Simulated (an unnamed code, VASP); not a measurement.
## SiO2 in VASP and in the unnamed code

```
Si O
1.0
     4.56330   -2.63450    0.00010
     4.56330    2.63450    0.00010
     0.00013    0.00000    5.50735
Si O
3 6
Direct
  0.47612 0.00012 0.16667
  0.52368 0.47632 0.50000
  0.99988 0.52388 0.83333
  0.25617 0.58566 0.70582
  0.84177 0.41448 0.62752
  0.58552 0.15823 0.37248
  0.15799 0.25643 0.03921
  0.41434 0.74383 0.29418
  0.74357 0.84201 0.96079
```

Change from the starting cell: strain +0.050 along x and y, +0.000 along z, atoms carried along.

Alike in both runs: task single point; functional PBE; k mesh 6 × 6 × 4; occupations gaussian, width 0.05 eV; no spin polarisation.

|  | VASP | unnamed code |
| --- | --- | --- |
| version | VASP 6.6.1 | unnamed code |
| potentials or method | VASP PAW PBE potentials, release 64 (Si, O), cutoff 600 eV | scalar-relativistic, plane waves, PAW |
| valence electrons in the cell | 48 | 48 |

```tsv
	VASP	unnamed code	unnamed code less VASP
gap on the k mesh at the Fermi level (eV)	4.81	4.82	+0.009
least direct gap on the mesh (eV)	5.09	5.10	+0.006
pressure (GPa)	-14.4	-14.2	+0.20
traceless stress, the component that is largest in VASP (GPa)	3.44	3.41	-0.036
rms of the force components (eV/Å)	0.459	0.451	-0.0081
```

Atom by atom the forces differ by 0.010 eV/Å (rms over components). With one functional, cell and mesh, what is left measures potentials, basis and numerics.

Run times:

|  | VASP | unnamed code |
| --- | --- | --- |
| wall time | not given | 9.5 s |
| run on | 1 core | 2 threads |
| processor | virtual AMD Turin | Arm Neoverse V1 |
| launch command | `mpirun -np 1 vasp_std > vasp.out` | `dft run input.yaml --threads 2 --pin off --max-ram 5120MiB --backend cpu --events-out ev --progress --plain --runs-dir out` |

Each time is that of a single run on a host shared with other jobs, which can slow it. A run may also have computed things that aren't shown. The unnamed code was a development build.
